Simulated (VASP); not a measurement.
# NbC (Fm-3m) in VASP: notebook

Aim: see how the results for NbC move with the level of theory and the settings. Levels: PBE, PBE0+D3(BJ). Tasks: single point.

Program: VASP 6.6.1. These are calculated values, not measurements. Logs are shortened: lines on timing, memory, paths and dates and some standing lists are left out, and cuts for length are marked.

### Step 1. The cell of the first run

It takes space group Fm-3m (No. 225, cubic). The conventional cell has a = 4.528 Å, b = 4.528 Å, c = 4.528 Å, α = 90.00°, β = 90.00°, γ = 90.00°. Within 3.0 Å of Nb (site symmetry m-3m) lie 6 C at 2.26 Å. Within 3.0 Å of C (site symmetry m-3m) lie 6 Nb at 2.26 Å.

### Step 2. Single point, PBE (11.60 Å³/atom)

INCAR

```
  PREC = Accurate
  ENCUT = 600
  EDIFF = 1E-6
  ISMEAR = -1
  SIGMA = 0.05
  LREAL = False
  LASPH = True
  NELM = 120
  ALGO = Normal
  ISIF = 2
  LWAVE = False
  LCHARG = True
  GGA = PE
  LELF = True
  LVHAR = True
  NBANDS = 16
  GGA_COMPAT = False
```

KPOINTS

```
Automatic mesh
0
Gamma
  10 10 10
```

POSCAR

```
NbC
1.0
    0.0000000000      2.2639553458      2.2639553458
    2.2639553458      0.0000000000      2.2639553458
    2.2639553458      2.2639553458      0.0000000000
Nb C
1 1
Direct
    0.0000000000      0.0000000000      0.0000000000
    0.5000000000      0.5000000000      0.5000000000
```

Potentials or basis: VASP PAW PBE potentials, release 64 (Nb_sv, C).

Launch:

```sh
$ cat potpaw_PBE.64/Nb_sv/POTCAR potpaw_PBE.64/C/POTCAR > POTCAR
$ mpirun -np 1 vasp_std > vasp.out
```

OUTCAR:

```text
PREC = Accurate
   ENCUT = 600
   EDIFF = 1E-6
   ISMEAR = -1
   LREAL = False
   LASPH = True
   NELM = 120
   ISIF = 2
   GGA = PE

 ion  position               nearest neighbor table
   1  0.000  0.000  0.000-   2 2.26   2 2.26   2 2.26   2 2.26   2 2.26   2 2.26
   2  0.500  0.500  0.500-   1 2.26   1 2.26   1 2.26   1 2.26   1 2.26   1 2.26

  LATTYP: Found a face centered cubic cell.
 ALAT       =     4.5279106916

  Lattice vectors:

 A1 = (   0.0000000000,   2.2639553458,   2.2639553458)
 A2 = (   2.2639553458,   0.0000000000,   2.2639553458)
 A3 = (   2.2639553458,   2.2639553458,   0.0000000000)

Analysis of symmetry for initial positions (statically):
=====================================================================
 Subroutine PRICEL returns:
 Original cell was already a primitive cell.

 Routine SETGRP: Setting up the symmetry group for a
 face centered cubic supercell.

 Subroutine GETGRP returns: Found 48 space group operations
 (whereof 48 operations were pure point group operations)
 out of a pool of 48 trial point group operations.

The static configuration has the point symmetry O_h .

Analysis of symmetry for dynamics (positions and initial velocities):
=====================================================================
 Subroutine PRICEL returns:
 Original cell was already a primitive cell.

 Routine SETGRP: Setting up the symmetry group for a
 face centered cubic supercell.

 Subroutine GETGRP returns: Found 48 space group operations
 (whereof 48 operations were pure point group operations)
 out of a pool of 48 trial point group operations.

The dynamic configuration has the point symmetry O_h .

 Subroutine INISYM returns: Found 48 space group operations
 (whereof 48 operations are pure point group operations),
 and found     1 'primitive' translations

----------------------------------------------------------------------------------------

                                     Primitive cell

  volume of cell :      23.2078

  direct lattice vectors                    reciprocal lattice vectors
     0.000000000  2.263955346  2.263955346    -0.220852413  0.220852413  0.220852413
     2.263955346  0.000000000  2.263955346     0.220852413 -0.220852413  0.220852413
     2.263955346  2.263955346  0.000000000     0.220852413  0.220852413 -0.220852413

  length of vectors
     3.201716355  3.201716355  3.201716355     0.382527599  0.382527599  0.382527599

  position of ions in fractional coordinates (direct lattice)
[... 79 lines left out ...]
   EDIFF  = 0.1E-05   stopping-criterion for ELM
   LREAL  =      F    real-space projection
   EDIFFG = 0.1E-04   stopping-criterion for IOM
   NSW    =      0    number of steps for IOM
   IBRION =     -1    ionic relax: 0-MD 1-quasi-New 2-CG
   NFREE  =      0    steps in history (QN), initial steepest desc. (CG)
   ISIF   =      2    stress and relaxation
   ISYM   =      2    0-nonsym 1-usesym 2-fastsym
   POTIM  = 0.5000    time-step for ionic-motion
   TEBEG  =    0.0;   TEEND  =   0.0 temperature during run
   PSTRESS=    0.0 pullay stress
   NELECT =      17.0000    total number of electrons
   NUPDOWN=      -1.0000    fix difference up-down
   EMIN   =  10.00;   EMAX   =-10.00  energy-range for DOS
   EFERMI =   0.00;   METHOD = LEGACY
   ISMEAR =    -1;   SIGMA  =   0.05  broadening in eV -4-tet -1-fermi 0-gaus
   EFERMI_NEDOS =   21; number of points for ismear=-14 and -15
   IALGO  =     38    algorithm
   IMIX   =      4    mixing-type and parameters
     AMIX     =   0.40;   BMIX     =  1.00
     AMIX_MAG =   1.60;   BMIX_MAG =  1.00
  volume/ion in A,a.u.               =      11.60        78.31
  Fermi-wavevector in a.u.,A,eV,Ry     =   1.475752  2.788766 29.631353  2.177843
  Thomas-Fermi vector in A             =   2.590362
   LORBIT       =      0    0 simple, 1 ext, 2 COOP (PROOUT), +10 PAW based schemes
   GGA     = PE    functional components
   LHFCALC =     F    Hartree Fock is set to
   AEXX    =    0.0000 exact exchange contribution
   IVDW    =     0    specifies the selected vdW correction
   LEPSILON=     F    determine dielectric tensor
   LRPA    =     F    only Hartree local field effects (RPA)
 non-spin polarized calculation
  energy-cutoff  :      600.00
  volume of cell :       23.21
 maximum number of plane-waves:       794
 NGX is ok and might be reduce to    28
   NGX = 13   NGY = 13   NGZ = 13

 number of electron      17.0000000 magnetization

 Free energy of the ion-electron system (eV)
  ---------------------------------------------------
  ext. energy  EPLUGINS =         0.00000000
  ---------------------------------------------------
  free energy    TOTEN  =       -20.53971815 eV

  energy without entropy =      -20.53668807  energy(sigma->0) =      -20.53820311

 E-fermi :  11.9509     XC(G=0): -12.8820

 val. band max:       11.8377396898   @ k =  -0.4000   0.4000   0.1000
 cond. band min:      12.1074861705   @ k =  -0.2000   0.2000   0.0000
 fundamental gap:      0.2697464807
 Fermi energy:        11.9508873890

 k-point     1 :       0.0000    0.0000    0.0000
  band No.  band energies     occupation
      1     -43.8238      2.00000
      2     -19.5562      2.00000
      3     -19.5562      2.00000
      4     -19.5562      2.00000
      5      -1.2265      2.00000
      6      10.7676      2.00000
[... 433 lines left out ...]
      3     -19.7685      2.00000
      4     -19.7463      2.00000
      5       0.4723      2.00000
      6       6.9243      2.00000
[... 8 lines left out ...]
     15      24.2633      0.00000
     16      26.9723      0.00000

 [... further k-points ...]

------------------------ aborting loop because EDIFF is reached ----------------------------------------

  FORCE on cell =-STRESS in cart. coord.  units (eV):
  Direction    XX          YY          ZZ          XY          YZ          ZX
  --------------------------------------------------------------------------------------
  -------------------------------------------------------------------------------------
  Total       -1.2590711     -1.2590711     -1.2590711      0.0000000      0.0000000      0.0000000
  in kB      -86.9215091    -86.9215091    -86.9215091      0.0000000      0.0000000      0.0000000
  external PRESSURE =     -86.9215091 kB  Pullay stress =       0.0000000 kB

 VOLUME and BASIS-vectors are now :
 -----------------------------------------------------------------------------
  energy-cutoff  :      600.00
  volume of cell :       23.21
      direct lattice vectors                 reciprocal lattice vectors
     0.000000000  2.263955346  2.263955346    -0.220852413  0.220852413  0.220852413
     2.263955346  0.000000000  2.263955346     0.220852413 -0.220852413  0.220852413
     2.263955346  2.263955346  0.000000000     0.220852413  0.220852413 -0.220852413

 POSITION                                       TOTAL-FORCE (eV/Angst)
 -----------------------------------------------------------------------------------
      0.00000      0.00000      0.00000         0.000000      0.000000      0.000000
      2.26396      2.26396      2.26396         0.000000      0.000000      0.000000
 -----------------------------------------------------------------------------------
    total drift:                               -0.000000      0.000000      0.000000

  FREE ENERGIE OF THE ION-ELECTRON SYSTEM (eV)
  ---------------------------------------------------
  free  energy   TOTEN  =       -20.5397181526 eV

  energy  without entropy=      -20.5366880720  energy(sigma->0) =      -20.53820311
```

OSZICAR:

```text
N       E                     dE             d eps       ncg     rms          rms(c)
DAV:   1     0.148643275737E+03    0.14864E+03   -0.95390E+03  1504   0.118E+03
DAV:   2    -0.173675077437E+02   -0.16601E+03   -0.15625E+03  1776   0.394E+02
DAV:   3    -0.240129094813E+02   -0.66454E+01   -0.65080E+01  2216   0.710E+01
DAV:   4    -0.243253915142E+02   -0.31248E+00   -0.31193E+00  2056   0.141E+01
DAV:   5    -0.243311974033E+02   -0.58059E-02   -0.58055E-02  2120   0.180E+00    0.125E+01
DAV:   6    -0.206890965880E+02    0.36421E+01   -0.79838E+00  2352   0.289E+01    0.365E+00
DAV:   7    -0.205508331905E+02    0.13826E+00   -0.61558E-01  1968   0.766E+00    0.228E+00
DAV:   8    -0.205544189402E+02   -0.35857E-02   -0.17953E-01  2536   0.445E+00    0.167E+00
DAV:   9    -0.205393130620E+02    0.15106E-01   -0.37340E-02  2312   0.216E+00    0.235E-01
DAV:  10    -0.205397568775E+02   -0.44382E-03   -0.11241E-03  1848   0.416E-01    0.829E-02
DAV:  11    -0.205397189724E+02    0.37905E-04   -0.10389E-04  2040   0.104E-01    0.297E-02
DAV:  12    -0.205397196046E+02   -0.63219E-06   -0.12618E-05  1944   0.311E-02    0.961E-03
DAV:  13    -0.205397181124E+02    0.14923E-05   -0.25412E-06  1816   0.205E-02    0.190E-03
DAV:  14    -0.205397181526E+02   -0.40205E-07   -0.12296E-07  1064   0.318E-03
   1 F= -.20539718E+02 E0= -.20538203E+02  d E =-.303008E-02
```

It took 42 s on 1 thread of AMD EPYC 7R43 (Zen 3), shared host; peak memory 0.13 GiB.

What came out:

```yaml
Free_energy: -20.5397 eV
Pressure: -8.7 GPa
Band_gap_on_the_k_mesh: zero (an odd number of electrons rules out a gap without spin polarisation)
```

Levels at points of the mesh, in eV from the Fermi level:
```
           k point  band 6  band 7  band 8  band 9  band 10  band 11  band 12  band 13
(0.00, 0.00, 0.00)   -1.18   -1.18   -1.18   -0.13    -0.13    -0.13     0.38     0.38
(0.50, 0.00, 0.00)   -7.26   -4.85   -4.85    2.06     2.06     3.42     5.74     8.56
(0.50, 0.50, 0.00)   -3.90   -3.78   -1.24   -1.24     1.92     3.09     3.09     6.08
```

Caveat: the cell stands under tension.

### Step 3. Single point, PBE (11.83 Å³/atom)

This run uses another cell than the first one, of 11.83 Å³/atom.

INCAR

```
PREC = Accurate
ENCUT = 600
EDIFF = 1E-6
ISMEAR = -1
SIGMA = 0.05
LREAL = F
LASPH = T
NELM = 120
ALGO = Normal
ISIF = 2
LWAVE = F
LCHARG = F
GGA = PE
NBANDS = 16
GGA_COMPAT = F
```

KPOINTS is that of step 2.

POSCAR

```
NbC
1.0
    0.0000000000      2.2783758323      2.2783758323
    2.2783758323      0.0000000000      2.2783758323
    2.2783758323      2.2783758323      0.0000000000
Nb C
1 1
Direct
    0.0000000000      0.0000000000      0.0000000000
    0.5000000000      0.5000000000      0.5000000000
```

Potentials or basis: VASP PAW PBE potentials, release 64 (Nb_sv, C).

Launch:

```sh
$ cat potpaw_PBE.64/Nb_sv/POTCAR potpaw_PBE.64/C/POTCAR > POTCAR
$ mpirun -np 1 vasp_std > vasp.out
```

Run time: 42 s. Hardware: 1 thread of AMD EPYC 7R43 (Zen 3), shared host; peak memory 0.14 GiB.

It converged, with:

| Item | Value |
| --- | --- |
| Free energy | -20.5092 eV |
| Pressure | -13.5 GPa |
| Band gap on the k mesh | zero (an odd number of electrons rules out a gap without spin polarisation) |

Levels at points of the mesh, in eV from the Fermi level:
```tsv
k point	band 6	band 7	band 8	band 9	band 10	band 11	band 12	band 13
(0.00, 0.00, 0.00)	-1.15	-1.15	-1.15	-0.11	-0.11	-0.11	0.36	0.36
(0.50, 0.00, 0.00)	-7.15	-4.76	-4.76	1.99	1.99	3.32	5.68	8.35
(0.50, 0.50, 0.00)	-3.81	-3.77	-1.23	-1.23	1.85	2.99	2.99	5.87
```

Caveat: the cell stands under tension.

(Continued in part 2 of 2.)
